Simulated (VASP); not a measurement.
Write the native input for VASP 6.6.1 that does the following.

* Task: single point
* Functional: PBE
* Potentials or basis: VASP PAW PBE potentials, release 64 (Sn_d, Se)
* Cutoff: 520 eV
* k mesh: 12 × 12 × 12
* Occupations: gaussian, width 0.15 eV
* Spin: no spin polarisation
* Dipole correction: no
* Further INCAR settings: ALGO = Normal; EDIFF = 1e-06; NBANDS = 32

The structure of Sn3Se lies in POSCAR:

```
Sn3Se
1.0
    4.8125080818     -0.5149916397     -0.5149916397
   -0.5149916397      4.8125080818     -0.5149916397
   -0.5149916397     -0.5149916397      4.8125080818
Sn Se
3 1
Direct
    0.0000000000      0.5000000000      0.5000000000
    0.5000000000      0.0000000000      0.5000000000
    0.5000000000      0.5000000000      0.0000000000
    0.0000000000      0.0000000000      0.0000000000
```

This cell differs from its parent crystal: ratio of the length along [111] to the lengths across it x 0.71, volume and fractional coordinates fixed.

These files were run (other wordings do the same):

INCAR

```
SYSTEM = Sn3Se
PREC = Accurate
ENCUT = 520
EDIFF = 1E-6
ISMEAR = 0
SIGMA = 0.15
LREAL = .FALSE.
LASPH = .TRUE.
NELM = 80
ALGO = Normal
ISIF = 2
LWAVE = .FALSE.
LCHARG = .TRUE.
GGA = PE
LELF = .TRUE.
LVHAR = .TRUE.
NBANDS = 32
```

KPOINTS

```
Automatic mesh
0
G
  12 12 12
  0 0 0
```

Potentials or basis: VASP PAW PBE potentials, release 64 (Sn_d, Se).

Command:

```bash
$ cat potpaw_PBE.64/Sn_d/POTCAR potpaw_PBE.64/Se/POTCAR > POTCAR
$ mpirun -np 1 vasp_std > vasp.out
```

Results of the run:

```yaml
Pressure: 1.7 GPa
Band_gap_on_the_k_mesh: zero (bands 24 and 25 overlap by 1.27 eV)
```

Caveat: spin-orbit coupling is left out, which moves the levels of the heavy elements.

It took 2.7 min on 1 thread of Intel(R) Xeon(R) 6975P-C (Granite Rapids) (shared host), peak memory 0.59 GiB.
